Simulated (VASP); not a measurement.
Pd:

```
Pd
1.0
     0.00000    1.98761    1.94306
     1.98761    0.00000    1.94306
     1.98761    1.98761    0.00000
Pd
1
Direct
  0.00000 0.00000 0.00000
```

This cell differs from its parent crystal: z stretched by -1.5 % at fixed volume.

Base run:

| Quantity | Value |
| --- | --- |
| Program | VASP 6.6.1 |
| Functional | PBE |
| Potentials or basis | VASP PAW PBE potentials, release 64 (Pd) |
| Cutoff | 400 eV |
| k mesh | 19 × 19 × 19 |
| Occupations | fermi-dirac, width 0.08 eV |
| Spin | no spin polarisation |

Its results: band gap on the k mesh zero (bands 5 and 6 overlap by 1.51 eV); pressure -0.7 GPa.

Q: The run is repeated on the same cell with these changes: cutoff from 400 eV to 500 eV; further incar settings from ALGO = Normal; EDIFF = 1e-08; NBANDS = 11 to ALGO = Normal; EDIFF = 1e-06; NBANDS = 11. What comes out?

A: Band gap on the k mesh zero (bands 5 and 6 overlap by 1.50 eV); pressure -0.2 GPa.

Of two timed runs behind this, the shorter took 31 s of wall time and the longer 44 s, on one MPI rank of Intel Xeon 8481C. Of these: PBE single point, 31 s. Launch command: `mpirun -np 1 vasp_std > vasp.out`. The hosts were shared, so the times are rough.
